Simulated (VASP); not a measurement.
# Si (P1) in VASP: single point with r2SCAN

Aim: the single point of Si with r2SCAN.

All numbers are computed with VASP 6.6.1; they aren't measurements. Logs are shortened: lines on timing, memory, paths and dates and some standing lists are left out, and cuts for length are marked.

## 1. The cell of the first run

The typed cell holds 16 atoms: a = 7.699 Å, b = 7.699 Å, c = 7.699 Å, α = 60.00°, β = 60.00°, γ = 60.00°.

## 2. Single point, r2SCAN

Contents of POSCAR:

```
Si
1.0
    0.0000000000      5.4442394761      5.4442394761
    5.4442394761      0.0000000000      5.4442394761
    5.4442394761      5.4442394761      0.0000000000
Si
16
Direct
    0.1187079486      0.1188855676      0.1297227102
   -0.0160060005      0.0022898515      0.0080651302
    0.1223664945      0.1222039374      0.6329988817
    0.0012117395     -0.0051843789      0.5096214103
    0.1164050558      0.6267398807      0.1287285402
   -0.0128332893      0.4945530982      0.0193232683
    0.1245699244      0.6184637018      0.6438992104
   -0.0000226845      0.5018141674      0.5025992174
    0.6056810165      0.1399605038      0.1396429204
    0.4889817047      0.0146721136      0.0079648407
    0.6300909457      0.1263946972      0.6332485952
    0.5029789766      0.0009044422      0.5112622272
    0.6128033153      0.6438684440      0.1380429724
    0.4933228069      0.5165141086      0.0064865809
    0.6286166351      0.6246937731      0.6328556110
    0.5028729930      0.5023445445      0.5041458981
```

Contents of INCAR.step1:

```
SYSTEM = Si
PREC = Accurate ; ENCUT = 520
ISMEAR = -1 ; SIGMA = 0.02
LREAL = Auto ; LASPH = .True.
NELM = 100 ; NBANDS = 46
GGA = PE ; ALGO = Normal
EDIFF = 1E-4 ; LWAVE = .True.
LCHARG = .False.
```

Contents of INCAR.step2:

```
SYSTEM = Si
PREC = Accurate ; ENCUT = 520
EDIFF = 1E-7 ; ISMEAR = -1
SIGMA = 0.02 ; LREAL = Auto
LASPH = .True. ; NELM = 100
ALGO = Normal ; ISIF = 2
LWAVE = .False. ; LCHARG = .True.
METAGGA = R2SCAN ; LMIXTAU = .True.
LELF = .True. ; LVHAR = .True.
NBANDS = 46 ; ISTART = 1
```

Contents of KPOINTS:

```
regular mesh
0
Gamma
  2 2 2
  0 0 0
```

Potentials or basis: VASP PAW PBE potentials, release 64 (Si).

Started as:

```sh
$ cat potpaw_PBE.64/Si/POTCAR > POTCAR
$ cp INCAR.step1 INCAR
$ mpirun -np 1 vasp_std > vasp.out
$ cp INCAR.step2 INCAR
$ mpirun -np 1 vasp_std > vasp.out
```

OUTCAR:

```text
SYSTEM = Si
   PREC = Accurate
   ENCUT = 520
   EDIFF = 1E-7
   ISMEAR = -1
   LREAL = Auto
   LASPH = .True.
   NELM = 100
   ISIF = 2
   METAGGA = R2SCAN
   ISTART = 1

 ion  position               nearest neighbor table
   1  0.119  0.119  0.130-  10 2.33   2 2.35   6 2.36   4 2.39
   2  0.984  0.002  0.008-   1 2.35   3 2.36   5 2.36   9 2.38
   3  0.122  0.122  0.633-   4 2.34   2 2.36   8 2.39  12 2.39
   4  0.001  0.995  0.510-  11 2.33   3 2.34   7 2.37   1 2.39
   5  0.116  0.627  0.129-   6 2.33   8 2.35   2 2.36  14 2.37
   6  0.987  0.495  0.019-   5 2.33  13 2.36   7 2.36   1 2.36
[... 8 lines left out ...]
  15  0.629  0.625  0.633-   8 2.34  14 2.35  12 2.37  16 2.37
  16  0.503  0.502  0.504-  13 2.31  11 2.36  15 2.37   7 2.38

  LATTYP: Found a face centered cubic cell.
 ALAT       =    10.8884789522

  Lattice vectors:

 A1 = (   0.0000000000,   5.4442394761,   5.4442394761)
 A2 = (   5.4442394761,   0.0000000000,   5.4442394761)
 A3 = (   5.4442394761,   5.4442394761,   0.0000000000)

Analysis of symmetry for initial positions (statically):
=====================================================================
 Subroutine PRICEL returns:
 Original cell was already a primitive cell.

 Routine SETGRP: Setting up the symmetry group for a
 face centered cubic supercell.

 Subroutine GETGRP returns: Found  1 space group operations
 (whereof  1 operations were pure point group operations)
 out of a pool of 48 trial point group operations.

The static configuration has the point symmetry C_1 .

Analysis of symmetry for dynamics (positions and initial velocities):
=====================================================================
 Subroutine PRICEL returns:
 Original cell was already a primitive cell.

 Routine SETGRP: Setting up the symmetry group for a
 face centered cubic supercell.

 Subroutine GETGRP returns: Found  1 space group operations
 (whereof  1 operations were pure point group operations)
 out of a pool of 48 trial point group operations.

The dynamic configuration has the point symmetry C_1 .

 Subroutine INISYM returns: Found  1 space group operations
 (whereof  1 operations are pure point group operations),
 and found     1 'primitive' translations

----------------------------------------------------------------------------------------

                                     Primitive cell

  volume of cell :     322.7317

  direct lattice vectors                    reciprocal lattice vectors
     0.000000000  5.444239476  5.444239476    -0.091840192  0.091840192  0.091840192
     5.444239476  0.000000000  5.444239476     0.091840192 -0.091840192  0.091840192
     5.444239476  5.444239476  0.000000000     0.091840192  0.091840192 -0.091840192

  length of vectors
     7.699317304  7.699317304  7.699317304     0.159071879  0.159071879  0.159071879

  position of ions in fractional coordinates (direct lattice)
     0.118707949  0.118885568  0.129722710
     0.983994000  0.002289852  0.008065130
     0.122366494  0.122203937  0.632998882
     0.001211740  0.994815621  0.509621410
     0.116405056  0.626739881  0.128728540
     0.987166711  0.494553098  0.019323268
[... 8 lines left out ...]
     0.628616635  0.624693773  0.632855611
     0.502872993  0.502344544  0.504145898

  ion indices of the primitive-cell ions
   primitive index   ion index
                 1           1
                 2           2
                 3           3
                 4           4
                 5           5
                 6           6
[... 8 lines left out ...]
                15          15
                16          16

----------------------------------------------------------------------------------------

 KPOINTS: regular mesh

Automatic generation of k-mesh.
 Grid dimensions read from file:
 generate k-points for:    2    2    2

 Generating k-lattice:

  Cartesian coordinates                     Fractional coordinates (reciprocal lattice)
    -0.045920096  0.045920096  0.045920096     0.500000000  0.000000000  0.000000000
     0.045920096 -0.045920096  0.045920096     0.000000000  0.500000000  0.000000000
     0.045920096  0.045920096 -0.045920096     0.000000000  0.000000000  0.500000000

  Length of vectors
     0.079535940  0.079535940  0.079535940

  Shift w.r.t. Gamma in fractional coordinates (k-lattice)
     0.000000000  0.000000000  0.000000000

 Subroutine IBZKPT returns following result:
 ===========================================

 Found      8 irreducible k-points:

 Following reciprocal coordinates:
            Coordinates               Weight
  0.000000  0.000000  0.000000      1.000000
  0.500000  0.000000  0.000000      1.000000
  0.000000  0.500000  0.000000      1.000000
  0.000000  0.000000  0.500000      1.000000
  0.500000  0.500000  0.500000      1.000000
  0.500000  0.500000  0.000000      1.000000
  0.000000  0.500000  0.500000      1.000000
  0.500000  0.000000  0.500000      1.000000
   k-points           NKPTS =      8   k-points in BZ     NKDIM =      8   number of bands    NBANDS=     46
   number of dos      NEDOS =    301   number of ions     NIONS =     16
   total plane-waves  NPLWV = 216000
   dimension x,y,z NGX =    60 NGY =   60 NGZ =   60
   dimension x,y,z NGXF=   120 NGYF=  120 NGZF=  120
   ions per type =              16
   NGX,Y,Z   is equivalent  to a cutoff of  12.96, 12.96, 12.96 a.u.
   NGXF,Y,Z  is equivalent  to a cutoff of  25.91, 25.91, 25.91 a.u.
 SYSTEM =  Si
   PREC   = accura    normal or accurate (medium, high low for compatibility)
   ISTART =      1    job   : 0-new  1-cont  2-samecut
   ICHARG =      0    charge: 1-file 2-atom 10-const
   ISPIN  =      1    spin polarized calculation?
   LNONCOLLINEAR =      F non collinear calculations
   LSORBIT =      F    spin-orbit coupling
   LASPH  =      T    aspherical Exc in radial PAW
   ENCUT  =  520.0 eV  38.22 Ry    6.18 a.u.  14.32 14.32 14.32*2*pi/ulx,y,z
   NELM   =    100;   NELMIN=  2; NELMDL=  0     # of ELM steps
   EDIFF  = 0.1E-06   stopping-criterion for ELM
   LREAL  =      T    real-space projection
   EDIFFG = 0.1E-05   stopping-criterion for IOM
   NSW    =      0    number of steps for IOM
   IBRION =     -1    ionic relax: 0-MD 1-quasi-New 2-CG
   NFREE  =      0    steps in history (QN), initial steepest desc. (CG)
   ISIF   =      2    stress and relaxation
   ISYM   =      2    0-nonsym 1-usesym 2-fastsym
   POTIM  = 0.5000    time-step for ionic-motion
   TEBEG  =    0.0;   TEEND  =   0.0 temperature during run
   PSTRESS=    0.0 pullay stress
   NELECT =      64.0000    total number of electrons
   NUPDOWN=      -1.0000    fix difference up-down
   EMIN   =  10.00;   EMAX   =-10.00  energy-range for DOS
   EFERMI =   0.00;   METHOD = LEGACY
   ISMEAR =    -1;   SIGMA  =   0.02  broadening in eV -4-tet -1-fermi 0-gaus
   EFERMI_NEDOS =   21; number of points for ismear=-14 and -15
   IALGO  =     38    algorithm
   IMIX   =      4    mixing-type and parameters
     AMIX     =   0.40;   BMIX     =  1.00
     AMIX_MAG =   1.60;   BMIX_MAG =  1.00
  volume/ion in A,a.u.               =      20.17       136.12
  Fermi-wavevector in a.u.,A,eV,Ry     =   0.954672  1.804069 12.400336  0.911399
  Thomas-Fermi vector in A             =   2.083440
   LORBIT       =      0    0 simple, 1 ext, 2 COOP (PROOUT), +10 PAW based schemes
   METAGGA = R2SCAN    functional components
   LHFCALC =     F    Hartree Fock is set to
   AEXX    =    0.0000 exact exchange contribution
   IVDW    =     0    specifies the selected vdW correction
   LEPSILON=     F    determine dielectric tensor
   LRPA    =     F    only Hartree local field effects (RPA)
 non-spin polarized calculation
  energy-cutoff  :      520.00
  volume of cell :      322.73
 maximum number of plane-waves:      8694
 NGX is ok and might be reduce to    60

 number of electron      63.9999999 magnetization

 Free energy of the ion-electron system (eV)
  ---------------------------------------------------
  ext. energy  EPLUGINS =         0.00000000
  ---------------------------------------------------
  free energy    TOTEN  =      -138.82502489 eV

  energy without entropy =     -138.82502489  energy(sigma->0) =     -138.82502489

 E-fermi :   6.1379     XC(G=0):  -9.8068

 val. band max:        5.7256304715   @ k =   0.0000   0.0000   0.0000
 cond. band min:       6.5491512024   @ k =   0.0000   0.0000   0.0000
 fundamental gap:      0.8235207309
 Fermi energy:         6.1378821979

 k-point     1 :       0.0000    0.0000    0.0000
  band No.  band energies     occupation
      1      -6.7793      2.00000
      2      -4.3715      2.00000
      3      -4.3550      2.00000
      4      -4.3494      2.00000
      5      -4.2895      2.00000
      6      -2.5072      2.00000
[... 36 lines left out ...]
     43       8.4223      0.00000
     44       8.4445      0.00000

 k-point     2 :       0.5000    0.0000    0.0000
  band No.  band energies     occupation
      1      -5.9890      2.00000
      2      -5.8963      2.00000
      3      -4.0451      2.00000
      4      -4.0007      2.00000
      5      -3.9373      2.00000
      6      -3.8928      2.00000
[... 36 lines left out ...]
     43       9.5169      0.00000
     44       9.5725      0.00000

 k-point     3 :       0.0000    0.5000    0.0000
  band No.  band energies     occupation
      1      -5.9616      2.00000
      2      -5.9272      2.00000
      3      -4.0600      2.00000
      4      -3.9540      2.00000
      5      -3.9353      2.00000
      6      -3.9257      2.00000
[... 224 lines left out ...]
     43      10.2734      0.00000
     44      10.3180      0.00000

 k-point     8 :       0.5000    0.0000    0.5000
  band No.  band energies     occupation
      1      -5.6687      2.00000
      2      -5.6324      2.00000
      3      -4.6912      2.00000
      4      -4.6584      2.00000
      5      -4.6231      2.00000
      6      -4.5670      2.00000
[... 36 lines left out ...]
     43      10.2794      0.00000
     44      10.3160      0.00000
 [bands above 44 left out]

------------------------ aborting loop because EDIFF is reached ----------------------------------------

  FORCE on cell =-STRESS in cart. coord.  units (eV):
  Direction    XX          YY          ZZ          XY          YZ          ZX
  --------------------------------------------------------------------------------------
  -------------------------------------------------------------------------------------
  Total        0.4169955      0.5267284      0.5881944      0.4133172     -0.1734364     -0.2739144
  in kB        2.0701426      2.6149037      2.9200469      2.0518822     -0.8610119     -1.3598272
  external PRESSURE =       2.5350310 kB  Pullay stress =       0.0000000 kB

 VOLUME and BASIS-vectors are now :
 -----------------------------------------------------------------------------
  energy-cutoff  :      520.00
  volume of cell :      322.73
      direct lattice vectors                 reciprocal lattice vectors
     0.000000000  5.444239476  5.444239476    -0.091840192  0.091840192  0.091840192
     5.444239476  0.000000000  5.444239476     0.091840192 -0.091840192  0.091840192
     5.444239476  5.444239476  0.000000000     0.091840192  0.091840192 -0.091840192

 POSITION                                       TOTAL-FORCE (eV/Angst)
 -----------------------------------------------------------------------------------
      1.35348      1.35252      1.29352         0.560973      0.069237     -0.192036
      0.05638      5.40101      5.36957        -0.064314     -0.111128     -0.047527
      4.11151      4.11239      1.33150         0.151759      0.072347      0.415983
      8.19052      2.78110      5.42261        -0.346015      0.043167      0.085171
      4.11295      1.33457      4.04586         0.206738      0.243643      0.246750
      2.79767      5.47957      8.06684        -0.239391     -0.153534      0.190745
[... 8 lines left out ...]
      6.84640      6.86776      6.82332         0.068710     -0.263222      0.028550
      5.47957      5.48245      5.47264         0.622942      0.314707     -0.438245
 -----------------------------------------------------------------------------------
    total drift:                                0.001093     -0.002790     -0.004305

  FREE ENERGIE OF THE ION-ELECTRON SYSTEM (eV)
  ---------------------------------------------------
  free  energy   TOTEN  =      -138.8250248940 eV

  energy  without entropy=     -138.8250248936  energy(sigma->0) =     -138.82502489
```

Run time: 5.7 min. Hardware: 1 thread of Intel Xeon 6975P-C (Granite Rapids), shared host; peak memory 0.53 GiB.

What came out:

| Quantity | Value |
| --- | --- |
| Free energy | -138.8250 eV |
| Pressure | 0.3 GPa |
| Largest force | 0.824 eV/Å |
| Band gap on the k mesh | 0.82 eV |

Forces on the atoms (eV/Å):
```
Si   0.561  0.069 -0.192
Si  -0.064 -0.111 -0.048
Si   0.152  0.072  0.416
Si  -0.346  0.043  0.085
Si   0.207  0.244  0.247
Si  -0.239 -0.154  0.191
Si  -0.324 -0.408 -0.040
Si   0.071  0.596  0.038
Si  -0.208  0.156  0.387
Si  -0.043  0.025  0.178
Si   0.065 -0.263 -0.078
Si   0.183 -0.199 -0.409
Si  -0.734 -0.183 -0.099
Si   0.028  0.061 -0.266
Si   0.069 -0.263  0.029
Si   0.623  0.315 -0.438
```

Caveat: the k points lie up to 0.50 Å⁻¹ apart; the atoms stand as in a frame of molecular dynamics; the PAW data sets were made with another functional, which shifts forces and pressure a little.
